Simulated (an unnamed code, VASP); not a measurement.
# Two plane-wave programs on Ir

```
Ir
1.0
     0.00000    2.16688    1.59114
     2.16688    0.00000    1.59114
     2.16688    2.16688    0.00000
Ir
1
Direct
  0.00000 0.00000 0.00000
```

Alike in both runs: task single point; functional LDA; k mesh 22 × 22 × 22; occupations gaussian, width 0.15 eV; no spin polarisation.

|  | VASP | unnamed code |
| --- | --- | --- |
| version | VASP 6.6.1 | unnamed code |
| potentials or method | VASP PAW LDA potentials, release 64 (Ir_sv_GW), cutoff 500 eV | scalar-relativistic, plane waves, PAW |
| valence electrons in the cell | 17 | 17 |

|  | VASP | unnamed code | unnamed code less VASP |
| --- | --- | --- | --- |
| gap on the k mesh at the Fermi level (eV) | none | none | - |
| pressure (GPa) | -16.1 | -14.3 | +1.82 |
| traceless stress, the component that is largest in VASP (GPa) | 14.06 | 14.20 | +0.143 |

LDA's correlation is that of Perdew and Zunger in VASP and of Perdew and Wang (1992) in the unnamed code. A gap of «none» marks a metal or a gap that the smearing closes.

Neither program's run includes spin-orbit coupling.

Run times:

- unnamed code: 13 s of wall time on 1 thread of an Intel Xeon Platinum 8223CL (Skylake/Cascade Lake), started by `dft run input.yaml --threads 1 --pin off --max-ram 2048MiB --backend cpu --events-out ev --progress --plain --runs-dir out`.

Each time is that of a single run on a host shared with other jobs, which can slow it. A time includes anything else that the run computed. The unnamed code was a development build. These times show the scale of the cost.
